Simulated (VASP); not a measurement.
Runs of VASP 6.6.1 on Sr. The structure is that of space group Pm-3m (No. 221), or close to it. The cells are those of the table. This isn't the form of Sr at room conditions, which is fcc.

| cell | gap on the mesh (eV) | pressure (GPa) |
| --- | --- | --- |
| a = 3.774 Å, 1 atom | none | 0.5 |
| a = 3.877 Å, 1 atom | none | -0.1 |
| a = 3.927 Å, 1 atom | none | -0.4 |
| a = 3.826 Å, 1 atom | none | (a) |

Alike in all rows: task single point; level PBE; potentials or basis VASP PAW PBE potentials, release 64 (Sr_sv); no spin polarisation; k mesh 13 × 13 × 13; cutoff (eV) 520; smearing fermi-dirac 0.05 eV.

Question: Estimate the missing entries.

Answer: (a) 0.2.

A k mesh can miss the band edges, and the runs leave out spin-orbit coupling on Sr.

A gap of «none» marks levels without a gap at the run's occupations.

Time and hardware: 4 timed runs behind this (PBE single point) took 22 to 31 s of wall time each, on one MPI rank of AMD EPYC 7R13 (Zen 3). Launch command: `mpirun -np 1 vasp_std > vasp.out`. The hosts were shared with other jobs, which can slow a run.
